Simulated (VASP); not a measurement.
Write the native input for VASP 6.6.1 that does the following.

* Task: relaxation of cell and atoms
* Functional: PBE
* Potentials or basis: VASP PAW PBE potentials, release 64 (Be)
* Cutoff: 600 eV
* k mesh: 23 × 23 × 23
* Occupations: fermi-dirac, width 0.05 eV
* Spin: no spin polarisation
* Dipole correction: no
* Further INCAR settings: ALGO = Normal; EDIFF = 1e-07; IBRION = 2; EDIFFG = -0.005; NSW = 60; ISIF = 3

The structure of Be lies in POSCAR:

```
Be
1.0
    0.0000000000      1.5814258346      1.5814258346
    1.5814258346      0.0000000000      1.5814258346
    1.5814258346      1.5814258346      0.0000000000
Be
1
Direct
    0.0000000000      0.0000000000      0.0000000000
```

This isn't the form of Be at room conditions, which is hcp.

One way to write it, as run:

INCAR

```
PREC     = Accurate       # precision mode
ENCUT    = 600            # plane-wave cutoff, eV
EDIFF    = 1E-7           # SCF threshold, eV
ISMEAR   = -1             # smearing method
SIGMA    = 0.05           # smearing width, eV
LREAL    = False          # projectors in reciprocal space
LASPH    = True           # aspherical terms in the spheres
NELM     = 120            # most SCF steps
ALGO     = Normal         # electronic algorithm
ISIF     = 3              # what is computed and relaxed
LWAVE    = False          # write WAVECAR
LCHARG   = False          # write CHGCAR
GGA      = PE             # functional
IBRION   = 2              # ionic algorithm
NSW      = 60             # ionic steps
EDIFFG   = -0.005         # ionic threshold
GGA_COMPAT= False        
NELMIN   = 4
```

KPOINTS

```
regular mesh
0
Gamma
  23 23 23
```

Potentials or basis: VASP PAW PBE potentials, release 64 (Be).

Command:

```console
$ cat potpaw_PBE.64/Be/POTCAR > POTCAR
$ mpirun -np 1 vasp_std > vasp.out
```

Results of the run:

```
Relaxed volume                        : 7.88 Å³/atom
Relaxed cell                          : a = 2.234 Å, b = 2.234 Å, c = 2.234 Å, α = 60.00°, β = 60.00°, γ = 60.00°
Space group after relaxing (to 0.1 Å) : Fm-3m (No. 225)
Energy gained by relaxing             : 0.0 meV/atom
Ionic steps                           : 2
Pressure after relaxing               : -0.1 GPa
Band gap on the k mesh                : zero (bands 1 and 2 overlap by 0.65 eV)
```

Run time: 15 s on 1 thread of Intel Xeon 8481C (shared host), peak memory 0.13 GiB.
